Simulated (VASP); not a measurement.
Set up this calculation in VASP 6.6.1, as the native input.

* Task: single point
* Functional: PBEsol
* Potentials or basis: VASP PAW PBE potentials, release 64 (Ni, O)
* Cutoff: 520 eV
* k mesh: 14 × 14 × 8
* Occupations: gaussian, width 0.05 eV
* Spin: collinear spin, ferromagnetic start
* Starting moments: [0.05, 0.0, 0.0] μB
* Dipole correction: no
* Further INCAR settings: ALGO = Normal; EDIFF = 1e-07; NBANDS = 22

The structure of NiO2 lies in POSCAR:

```
NiO2
1.0
    2.4104216942     -1.3917518004     -0.0004740482
    2.4104216942      1.3917518004     -0.0004740482
   -1.5902138133      0.0000000000      4.6271376720
Ni O
1 2
Direct
    0.0000000000      0.0000000000      0.0000000000
    0.7331907804      0.7331907804      0.2015751579
    0.2668092196      0.2668092196      0.7984248421
```

These files were run (other wordings do the same):

INCAR

```
SYSTEM = NiO2
PREC = Accurate ; ENCUT = 520
EDIFF = 1E-7 ; ISMEAR = 0
SIGMA = 0.05 ; LREAL = .False.
LASPH = .True. ; NELM = 150
ALGO = Normal ; ISIF = 2
LWAVE = .False. ; LCHARG = .False.
ISPIN = 2 ; MAGMOM = 0.05 0 0
LORBIT = 11 ; LMAXMIX = 4
GGA = PS ; NBANDS = 22
```

KPOINTS

```
Automatic mesh
0
Gamma
  14 14 8
  0 0 0
```

Potentials or basis: VASP PAW PBE potentials, release 64 (Ni, O).

Run with:

```bash
$ cat potpaw_PBE.64/Ni/POTCAR potpaw_PBE.64/O/POTCAR > POTCAR
$ mpirun -np 1 vasp_std > vasp.out
```

It gave:

- Pressure: 1.1 GPa
- Largest force: 0.067 eV/Å
- Band gap on the k mesh: 0.91 eV, indirect (least direct gap 1.22 eV)
- Net moment: 0.00 μB per cell
- Valence electrons inside the program's atomic spheres: Ni 9.62; O 4.91

Caveat: the PAW data sets were made with another functional, which shifts forces and pressure a little.

Wall time 9.2 min on 1 thread of Intel(R) Xeon(R) Platinum 8175M CPU @ 2.50GHz (Skylake/Cascade Lake) (shared host), peak memory 0.5 GiB.
